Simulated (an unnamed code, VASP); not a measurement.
Two plane-wave programs on SiMo3

```
Si Mo
1.0
     4.29734    0.00000    0.00000
     0.00000    4.29734    0.00000
     0.00000    0.00000    3.22917
Si Mo
1 3
Direct
  0.50000 0.50000 0.50000
  0.00000 0.50000 0.00000
  0.50000 0.00000 0.00000
  0.00000 0.00000 0.50000
```

Change from the starting cell: species swapped into the Fe3Pt type (P4/mmm, No. 123).

Alike in both runs: functional PBE; k mesh 5 × 5 × 5; occupations gaussian, width 0.2 eV; no spin polarisation.

The unnamed code relaxed the structure, and its values are those at the end. VASP's run is a single point on that final structure, the one shown.

|  | VASP | unnamed code |
| --- | --- | --- |
| version | VASP 6.6.1 | unnamed code |
| potentials or method | VASP PAW PBE potentials, release 64 (Si, Mo_sv), cutoff 500 eV | scalar-relativistic, plane waves, PAW |
| valence electrons in the cell | 46 | 46 |

The unnamed code gave:

```
gap on the k mesh at the Fermi level (eV) : none
pressure (GPa)                            : 0.0
```

Question: Estimate VASP's values.

Answer: gap on the k mesh at the Fermi level (eV): none; pressure (GPa): 0.4.

A gap of «none» marks a metal or a gap that the smearing closes.

The k mesh is coarse, so the values compare programs but aren't converged.

Run times:

|  | unnamed code | VASP |
| --- | --- | --- |
| wall time | 28 s | not given |
| run on | 1 thread | 1 core |
| processor | Intel Xeon at 2.7 GHz | Intel Xeon Platinum 8259CL (Skylake/Cascade Lake) |
| launch command | `dft run input.yaml --threads 1 --pin off --max-ram 2560MiB --backend cpu --events-out ev --progress --plain --runs-dir out` | `mpirun -np 1 vasp_std > vasp.out` |

Each time is that of a single run on a shared host, so it is rough. The unnamed code's time covers its whole relaxation, of 9 steps. The unnamed code was a development build.
